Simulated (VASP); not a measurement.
## S: single point with PBE

Crystal: S.

```
S
1.0
     0.00000    3.01348    3.17647
     1.38340    0.00000    3.17647
     1.38340    3.01348    0.00000
S
1
Direct
  0.50000 0.50000 0.50000
```

The cell was generated, and may not be a known phase.

```json
{"Program": "VASP 6.6.1", "Task": "single point", "Functional": "PBE", "Potentials or basis": "VASP PAW PBE potentials, release 64 (S)", "Cutoff": "520 eV", "k mesh": "8 × 8 × 8", "Occupations": "gaussian, width 0.1 eV", "Spin": "no spin polarisation", "Dipole correction": "no", "Further INCAR settings": "ALGO = Normal; EDIFF = 1e-07; NBANDS = 9"}
```

```yaml
Pressure: -11.8 GPa
Band_gap_on_the_k_mesh: zero (bands 3 and 4 overlap by 2.47 eV)
```

Stress tensor (GPa, compression positive):
```
-20.18   0.00   0.00
  0.00  -9.37   0.00
  0.00   0.00  -5.97
```

Levels at points of the mesh, in eV from the Fermi level:
```csv
k point,band 1,band 2,band 3,band 4,band 5,band 6
"(0.00, 0.00, 0.00)",-13.22,0.02,0.59,3.33,7.27,8.98
"(0.50, 0.00, 0.00)",-10.40,-4.14,0.00,0.13,7.34,8.25
"(0.50, 0.50, 0.00)",-12.44,-3.81,0.96,2.99,10.09,11.45
"(0.50, 0.00, 0.50)",-12.14,-4.03,0.62,2.81,9.84,11.05
"(0.00, 0.50, 0.50)",-11.45,-3.12,-2.59,2.41,5.54,9.90
```

Wall time 28 s on 1 thread of Intel Xeon 6975P-C, on a shared host, peak memory 0.17 GiB.

Caveat: the stress differs along the axes, from -20 to -6 GPa.
